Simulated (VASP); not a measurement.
# W3C in VASP: notebook

The runs below take W3C through single point, with PBEsol.

Program: VASP 6.6.1. These are calculated values, not measurements. Logs are shortened: lines on timing, memory, paths and dates and some standing lists are left out, and cuts for length are marked.

### 1 The cell of the first run

The cell holds a slab with vacuum, 4 atoms: a = 2.732 Å, b = 2.732 Å, c = 21.316 Å, α = 90.00°, β = 90.00°, γ = 109.47°.

### 2 Single point, PBEsol

Input file INCAR:

```
SYSTEM = W3C
PREC = Accurate
ENCUT = 520
EDIFF = 1E-6
ISMEAR = 0
SIGMA = 0.1
LREAL = .False.
LASPH = .True.
NELM = 100
ALGO = Normal
ISIF = 2
LWAVE = .False.
LCHARG = .False.
LDIPOL = .True.
IDIPOL = 3
DIPOL = 0.5 0.5 0.339
GGA = PS
NBANDS = 31
```

Input file KPOINTS:

```
regular mesh
0
Gamma
  10 10 1
  0 0 0
```

Input file POSCAR:

```
W3C
1.0
    2.7317561349      0.0000000000      0.0000000000
   -0.9105853783      2.5755243833      0.0000000000
    0.0000000000      0.0000000000     21.3158546942
W C
3 1
Direct
    0.5000000000      0.5000000000      0.1876537468
    0.0000000000      0.0000000000      0.2888907691
    0.5000000000      0.5000000000      0.3901253228
    0.5000000000      0.5000000000      0.4905200774
```

Potentials or basis: VASP PAW PBE potentials, release 64 (W_sv, C).

On the command line:

```
$ cat potpaw_PBE.64/W_sv/POTCAR potpaw_PBE.64/C/POTCAR > POTCAR
$ mpirun -np 1 vasp_std > vasp.out
```

OUTCAR:

```text
SYSTEM = W3C
   PREC = Accurate
   ENCUT = 520
   EDIFF = 1E-6
   ISMEAR = 0
   LREAL = .False.
   LASPH = .True.
   NELM = 100
   ISIF = 2
   GGA = PS

 ion  position               nearest neighbor table
   1  0.500  0.500  0.188-   2 2.67   2 2.67   2 3.10   2 3.10
   2  0.000  0.000  0.289-   3 2.67   3 2.67   1 2.67   1 2.67   3 3.10   3 3.10   1 3.10   1 3.10

   3  0.500  0.500  0.390-   4 2.14   2 2.67   2 2.67   2 3.10   2 3.10
   4  0.500  0.500  0.491-   3 2.14

  LATTYP: Found a base centered orthorhombic cell.
 ALAT       =     3.1543602796
 B/A-ratio  =     1.4142135624
 C/A-ratio  =     6.7575840439

  Lattice vectors:

 A1 = (   2.7317561349,   0.0000000000,   0.0000000000)
 A2 = (  -0.9105853783,   2.5755243833,   0.0000000000)
 A3 = (   0.0000000000,   0.0000000000,  21.3158546942)

Analysis of symmetry for initial positions (statically):
=====================================================================
 Subroutine PRICEL returns:
 Original cell was already a primitive cell.

 Routine SETGRP: Setting up the symmetry group for a
 base centered orthorhombic supercell.

 Subroutine GETGRP returns: Found  4 space group operations
 (whereof  4 operations were pure point group operations)
 out of a pool of  8 trial point group operations.

The static configuration has the point symmetry C_2v.

Analysis of symmetry for dynamics (positions and initial velocities):
=====================================================================
 Subroutine PRICEL returns:
 Original cell was already a primitive cell.

 Routine SETGRP: Setting up the symmetry group for a
 base centered orthorhombic supercell.

 Subroutine GETGRP returns: Found  4 space group operations
 (whereof  4 operations were pure point group operations)
 out of a pool of  8 trial point group operations.

The dynamic configuration has the point symmetry C_2v.

 Subroutine INISYM returns: Found  4 space group operations
 (whereof  4 operations are pure point group operations),
 and found     1 'primitive' translations

----------------------------------------------------------------------------------------

                                     Primitive cell

  volume of cell :     149.9721

  direct lattice vectors                    reciprocal lattice vectors
     2.731756135  0.000000000  0.000000000     0.366064887  0.129423482  0.000000000
    -0.910585378  2.575524383  0.000000000     0.000000000  0.388270446  0.000000000
     0.000000000  0.000000000 21.315854694     0.000000000  0.000000000  0.046913437

  length of vectors
     2.731756135  2.731756135 21.315854694     0.388270446  0.388270446  0.046913437

  position of ions in fractional coordinates (direct lattice)
     0.500000000  0.500000000  0.187653747
     0.000000000  0.000000000  0.288890769
     0.500000000  0.500000000  0.390125323
     0.500000000  0.500000000  0.490520077

  ion indices of the primitive-cell ions
   primitive index   ion index
                 1           1
                 2           2
                 3           3
                 4           4

----------------------------------------------------------------------------------------

 KPOINTS: regular mesh

Automatic generation of k-mesh.
 Grid dimensions read from file:
 generate k-points for:   10   10    1

 Generating k-lattice:

  Cartesian coordinates                     Fractional coordinates (reciprocal lattice)
     0.036606489  0.012942348  0.000000000     0.100000000  0.000000000  0.000000000
     0.000000000  0.038827045  0.000000000     0.000000000  0.100000000  0.000000000
     0.000000000  0.000000000  0.046913437     0.000000000  0.000000000  1.000000000

  Length of vectors
     0.038827045  0.038827045  0.046913437

  Shift w.r.t. Gamma in fractional coordinates (k-lattice)
     0.000000000  0.000000000  0.000000000

 Subroutine IBZKPT returns following result:
 ===========================================

 Found     31 irreducible k-points:

 Following reciprocal coordinates:
            Coordinates               Weight
  0.000000  0.000000  0.000000      1.000000
  0.100000 -0.000000  0.000000      4.000000
  0.200000 -0.000000  0.000000      4.000000
  0.300000 -0.000000  0.000000      4.000000
  0.400000 -0.000000  0.000000      4.000000
  0.500000  0.000000  0.000000      2.000000
[... 16 lines left out ...]
  0.300000  0.300000  0.000000      2.000000
  0.400000  0.300000  0.000000      4.000000
 [... further k-points ...]
   k-points           NKPTS =     31   k-points in BZ     NKDIM =     31   number of bands    NBANDS=     31
   number of dos      NEDOS =    301   number of ions     NIONS =      4
   total plane-waves  NPLWV =  64000
   dimension x,y,z NGX =    20 NGY =   20 NGZ =  160
   dimension x,y,z NGXF=    40 NGYF=   40 NGZF=  320
   ions per type =               3   1
   NGX,Y,Z   is equivalent  to a cutoff of  12.17, 12.17, 12.48 a.u.
   NGXF,Y,Z  is equivalent  to a cutoff of  24.34, 24.34, 24.96 a.u.
 SYSTEM =  W3C
   PREC   = accura    normal or accurate (medium, high low for compatibility)
   ISTART =      0    job   : 0-new  1-cont  2-samecut
   ICHARG =      2    charge: 1-file 2-atom 10-const
   ISPIN  =      1    spin polarized calculation?
   LNONCOLLINEAR =      F non collinear calculations
   LSORBIT =      F    spin-orbit coupling
   LASPH  =      T    aspherical Exc in radial PAW
   ENCUT  =  520.0 eV  38.22 Ry    6.18 a.u.   5.08  5.08 39.63*2*pi/ulx,y,z
   NELM   =    100;   NELMIN=  2; NELMDL= -5     # of ELM steps
   EDIFF  = 0.1E-05   stopping-criterion for ELM
   LREAL  =      F    real-space projection
   EDIFFG = 0.1E-04   stopping-criterion for IOM
   NSW    =      0    number of steps for IOM
   IBRION =     -1    ionic relax: 0-MD 1-quasi-New 2-CG
   NFREE  =      0    steps in history (QN), initial steepest desc. (CG)
   ISIF   =      2    stress and relaxation
   ISYM   =      2    0-nonsym 1-usesym 2-fastsym
   POTIM  = 0.5000    time-step for ionic-motion
   TEBEG  =    0.0;   TEEND  =   0.0 temperature during run
   PSTRESS=    0.0 pullay stress
   NELECT =      46.0000    total number of electrons
   NUPDOWN=      -1.0000    fix difference up-down
   EMIN   =  10.00;   EMAX   =-10.00  energy-range for DOS
   EFERMI =   0.00;   METHOD = LEGACY
   ISMEAR =     0;   SIGMA  =   0.10  broadening in eV -4-tet -1-fermi 0-gaus
   EFERMI_NEDOS =   21; number of points for ismear=-14 and -15
   IALGO  =     38    algorithm
   IMIX   =      4    mixing-type and parameters
     AMIX     =   0.40;   BMIX     =  1.00
     AMIX_MAG =   1.60;   BMIX_MAG =  1.00
  volume/ion in A,a.u.               =      37.49       253.02
  Fermi-wavevector in a.u.,A,eV,Ry     =   1.104055  2.086361 16.584647  1.218937
  Thomas-Fermi vector in A             =   2.240522
   LORBIT       =      0    0 simple, 1 ext, 2 COOP (PROOUT), +10 PAW based schemes
   GGA     = PS    functional components
   LHFCALC =     F    Hartree Fock is set to
   AEXX    =    0.0000 exact exchange contribution
   IVDW    =     0    specifies the selected vdW correction
   LEPSILON=     F    determine dielectric tensor
   LRPA    =     F    only Hartree local field effects (RPA)
 non-spin polarized calculation
 Gauss-broadening in eV      SIGMA  =   0.10
  energy-cutoff  :      520.00
  volume of cell :      149.97
 maximum number of plane-waves:      4078
   NGX = 11   NGY = 11   NGZ = 79

 dipolmoment           0.000000      0.000000     -0.006738 electrons x Angstroem

 number of electron      46.0000010 magnetization

 dipolmoment           0.000000      0.000000      0.097120 electrons x Angstroem

 Free energy of the ion-electron system (eV)
  ---------------------------------------------------
  ext. energy  EPLUGINS =         0.00000000
  ---------------------------------------------------
  free energy    TOTEN  =       -43.83585607 eV

  energy without entropy =      -43.82152334  energy(sigma->0) =      -43.82868971

 E-fermi :   0.1059     XC(G=0):  -6.0109

 val. band max:        0.0862789621   @ k =   0.4000  -0.0000   0.0000
 cond. band min:       0.1355043063   @ k =   0.1000  -0.0000   0.0000
 fundamental gap:      0.0492253442
 Fermi energy:         0.1059480132

 k-point     1 :       0.0000    0.0000    0.0000
  band No.  band energies     occupation
      1     -73.9851      2.00000
      2     -73.8374      2.00000
      3     -73.7993      2.00000
      4     -38.7512      2.00000
      5     -38.1650      2.00000
      6     -37.9576      2.00000
[... 23 lines left out ...]
     30       2.5520      0.00000
     31       3.1000      0.00000

 k-point     2 :       0.1000   -0.0000    0.0000
  band No.  band energies     occupation
      1     -73.9760      2.00000
      2     -73.8310      2.00000
      3     -73.7946      2.00000
      4     -38.7236      2.00000
      5     -38.2182      2.00000
      6     -37.9511      2.00000
[... 23 lines left out ...]
     30       2.6920      0.00000
     31       3.2250      0.00000

 k-point     3 :       0.2000   -0.0000    0.0000
  band No.  band energies     occupation
      1     -73.9520      2.00000
      2     -73.8147      2.00000
      3     -73.7822      2.00000
      4     -38.6561      2.00000
      5     -38.3745      2.00000
      6     -38.0274      2.00000
[... 23 lines left out ...]
     30       2.6875      0.00000
     31       3.3391      0.00000

 k-point     4 :       0.3000   -0.0000    0.0000
  band No.  band energies     occupation
      1     -73.9214      2.00000
      2     -73.7953      2.00000
      3     -73.7667      2.00000
      4     -38.6307      2.00000
      5     -38.5911      2.00000
      6     -38.2276      2.00000
[... 635 lines left out ...]
     30       2.7134      0.00000
     31       3.3629      0.00000

 k-point    23 :       0.3000    0.3000    0.0000
  band No.  band energies     occupation
      1     -73.8677      2.00000
      2     -73.7574      2.00000
      3     -73.7306      2.00000
      4     -38.6259      2.00000
      5     -38.5147      2.00000
      6     -38.4373      2.00000
[... 23 lines left out ...]
     30       3.3466      0.00000
     31       4.2461      0.00000

 k-point    24 :       0.4000    0.3000    0.0000
  band No.  band energies     occupation
      1     -73.8590      2.00000
      2     -73.7420      2.00000
      3     -73.7155      2.00000
      4     -38.6884      2.00000
      5     -38.5693      2.00000
      6     -38.4856      2.00000
[... 23 lines left out ...]
     30       4.0231      0.00000
     31       5.2921      0.00000

 [... further k-points ...]

------------------------ aborting loop because EDIFF is reached ----------------------------------------

 vacuum level on the upper side and lower side of the slab       (xc-potential included)         1.159        -1.222

  FORCE on cell =-STRESS in cart. coord.  units (eV):
  Direction    XX          YY          ZZ          XY          YZ          ZX
  --------------------------------------------------------------------------------------
  -------------------------------------------------------------------------------------
  Total       -2.9570566     -3.1141085     -3.2111133     -0.2221050      0.0000000      0.0000000
  in kB      -31.5907453    -33.2685586    -34.3048773     -2.3727863      0.0000000      0.0000000
  external PRESSURE =     -33.0547270 kB  Pullay stress =       0.0000000 kB

 VOLUME and BASIS-vectors are now :
 -----------------------------------------------------------------------------
  energy-cutoff  :      520.00
  volume of cell :      149.97
      direct lattice vectors                 reciprocal lattice vectors
     2.731756135  0.000000000  0.000000000     0.366064887  0.129423482  0.000000000
    -0.910585378  2.575524383  0.000000000     0.000000000  0.388270446  0.000000000
     0.000000000  0.000000000 21.315854694     0.000000000  0.000000000  0.046913437

 POSITION                                       TOTAL-FORCE (eV/Angst)
 -----------------------------------------------------------------------------------
      0.91059      1.28776      4.00000         0.000000      0.000000      0.307264
      0.00000      0.00000      6.15795         0.000000      0.000000     -1.363438
      0.91059      1.28776      8.31585         0.000000      0.000000      3.296718
      0.91059      1.28776     10.45585         0.000000      0.000000     -2.240544
 -----------------------------------------------------------------------------------
    total drift:                                0.000000      0.000000     -0.000063

  FREE ENERGIE OF THE ION-ELECTRON SYSTEM (eV)
  ---------------------------------------------------
  free  energy   TOTEN  =       -43.8358560746 eV

  energy  without entropy=      -43.8215233432  energy(sigma->0) =      -43.82868971

 vacuum level on the upper side and lower side of the slab         7.366         4.873
```

Run time: 7.2 min. Hardware: 1 thread of Intel Xeon 8259CL, shared host; peak memory 0.31 GiB.

Results:

- Free energy: -43.8359 eV
- Largest force: 3.297 eV/Å
- Band gap on the k mesh: zero (bands 23 and 24 overlap by 1.58 eV)

Forces on the atoms (eV/Å):
```
W    0.000  0.000  0.307
W    0.000  0.000 -1.363
W    0.000  0.000  3.297
C    0.000  0.000 -2.241
```

Levels at points of the mesh, in eV from the Fermi level:
```tsv
k point	band 20	band 21	band 22	band 23	band 24	band 25	band 26	band 27
(0.00, 0.00, 0.00)	-1.41	-1.31	-0.83	-0.73	0.58	1.54	1.70	1.91
(0.50, 0.00, 0.00)	-1.88	-1.72	0.21	0.61	1.43	1.82	2.18	2.26
(0.50, 0.50, 0.00)	-1.98	-0.69	-0.34	1.01	1.19	1.32	2.30	3.07
```

Caveat: the PAW data sets were made with another functional, which shifts forces and pressure a little; spin-orbit coupling is left out, which moves the levels of the heavy elements.

### 3 Single point, PBEsol

Input file INCAR:

```
  PREC = Accurate
  ENCUT = 520
  EDIFF = 1E-6
  ISMEAR = 0
  SIGMA = 0.1
  LREAL = False
  LASPH = True
  NELM = 80
  ALGO = Normal
  ISIF = 2
  LWAVE = False
  LCHARG = False
  LDIPOL = True
  IDIPOL = 3
  DIPOL = 0.5 0.5 0.349
  GGA = PS
  NBANDS = 31
```

Input file KPOINTS:

```
regular mesh
0
Gamma
  10 10 1
```

POSCAR: that of step 2 with these lines changed.

```diff
@@ -11,2 +11,2 @@
     0.5000000000      0.5000000000      0.3901253228
-    0.5000000000      0.5000000000      0.4905200774
+    0.5000000000      0.5000000000      0.5275816924
```

Potentials or basis: VASP PAW PBE potentials, release 64 (W_sv, C).

On the command line:

```
$ cat potpaw_PBE.64/W_sv/POTCAR potpaw_PBE.64/C/POTCAR > POTCAR
$ mpirun -np 1 vasp_std > vasp.out
```

Wall time 7.1 min (1 thread of Intel Xeon 8259CL, shared host); peak memory 0.31 GiB.

It converged, with:

| Item | Value |
| --- | --- |
| Free energy | -41.8721 eV |
| Largest force | 2.109 eV/Å |
| Band gap on the k mesh | zero (bands 23 and 24 overlap by 1.11 eV) |

Forces on the atoms (eV/Å):
```
W    0.000  0.000  0.035
W    0.000  0.000 -0.477
W    0.000  0.000  2.109
C    0.000  0.000 -1.666
```

Levels at points of the mesh, in eV from the Fermi level:
| k point | band 19 | band 20 | band 21 | band 22 | band 23 | band 24 | band 25 | band 26 | band 27 | band 28 |
| --- | --- | --- | --- | --- | --- | --- | --- | --- | --- | --- |
| (0.00, 0.00, 0.00) | -2.18 | -1.31 | -1.26 | -0.90 | -0.56 | 0.32 | 1.76 | 2.07 | 2.11 | 2.37 |
| (0.50, 0.00, 0.00) | -2.84 | -2.06 | -1.53 | 0.20 | 0.22 | 1.60 | 1.80 | 2.27 | 2.31 | 2.81 |
| (0.50, 0.50, 0.00) | -2.87 | -1.82 | -0.05 | 0.26 | 0.56 | 0.93 | 1.37 | 1.95 | 2.52 | 3.76 |

Caveat: the PAW data sets were made with another functional, which shifts forces and pressure a little; spin-orbit coupling is left out, which moves the levels of the heavy elements.

### 4 Single point, PBEsol

Input file INCAR:

```
SYSTEM = W3C
ALGO     = Normal         ! electronic algorithm
DIPOL    = 0.5 0.5 0.363
EDIFF    = 1E-7           ! SCF threshold, eV
ENCUT    = 520            ! plane-wave cutoff, eV
GGA      = PS             ! functional
IDIPOL   = 3            
ISIF     = 2              ! what is computed and relaxed
ISMEAR   = 0              ! smearing method
LASPH    = .True.         ! aspherical terms in the spheres
LCHARG   = .False.        ! write CHGCAR
LDIPOL   = .True.       
LREAL    = .False.        ! projectors in reciprocal space
LWAVE    = .False.        ! write WAVECAR
NBANDS   = 31             ! bands
NELM     = 60             ! most SCF steps
PREC     = Accurate       ! precision mode
SIGMA    = 0.1            ! smearing width, eV
```

Input file KPOINTS:

```
k-points
0
Gamma
  10 10 1
  0 0 0
```

POSCAR: that of step 3 with these lines changed.

```diff
@@ -11,2 +11,2 @@
     0.5000000000      0.5000000000      0.3901253228
-    0.5000000000      0.5000000000      0.5275816924
+    0.5000000000      0.5000000000      0.5838778164
```

On the command line:

```
$ cat potpaw_PBE.64/W_sv/POTCAR potpaw_PBE.64/C/POTCAR > POTCAR
$ mpirun -np 1 vasp_std > vasp.out
```

Wall time 11 min (1 thread of Intel Xeon 8259CL, shared host); peak memory 0.32 GiB.

Results (log left out):

- Free energy: -40.9795 eV
- Largest force: 0.274 eV/Å
- Band gap on the k mesh: zero (bands 23 and 24 overlap by 1.46 eV)

Forces in eV/Å, atoms in the order of the input:
```
W    0.000  0.000 -0.066
W    0.000  0.000  0.024
W    0.000  0.000  0.274
C    0.000  0.000 -0.233
```

Levels at points of the mesh, in eV from the Fermi level:
```
           k point  band 19  band 20  band 21  band 22  band 23  band 24  band 25  band 26  band 27  band 28
(0.00, 0.00, 0.00)    -1.71    -1.32    -1.28    -0.99    -0.61    -0.30     1.05     1.86     2.10     2.10
(0.50, 0.00, 0.00)    -2.70    -2.21    -1.52     0.06     0.49     1.50     1.58     2.26     2.29     2.64
(0.50, 0.50, 0.00)    -2.91    -1.84    -0.04     0.42     0.72     0.79     1.19     1.65     2.42     3.35
```

Caveat: the PAW data sets were made with another functional, which shifts forces and pressure a little; spin-orbit coupling is left out, which moves the levels of the heavy elements.

### 5 Overview

| cell | gap on the mesh (eV) | largest force (eV/Å) |
| --- | --- | --- |
| as given, atomic positions A | none | 3.30 |
| as given, atomic positions B | none | 2.11 |
| as given, atomic positions C | none | 0.27 |

Alike in all rows: task single point; level PBEsol; potentials or basis VASP PAW PBE potentials, release 64 (W_sv, C); no spin polarisation; k mesh 10 × 10 × 1; cutoff (eV) 520; smearing gaussian 0.1 eV.

Caveats: the PAW data sets were made with another functional, which shifts forces and pressure a little; spin-orbit coupling is left out, which moves the levels of the heavy elements.

Absolute energies hang on the potentials; compare differences alone.

The gap in the log of VASP goes by the Fermi energy; the results here count the filled bands.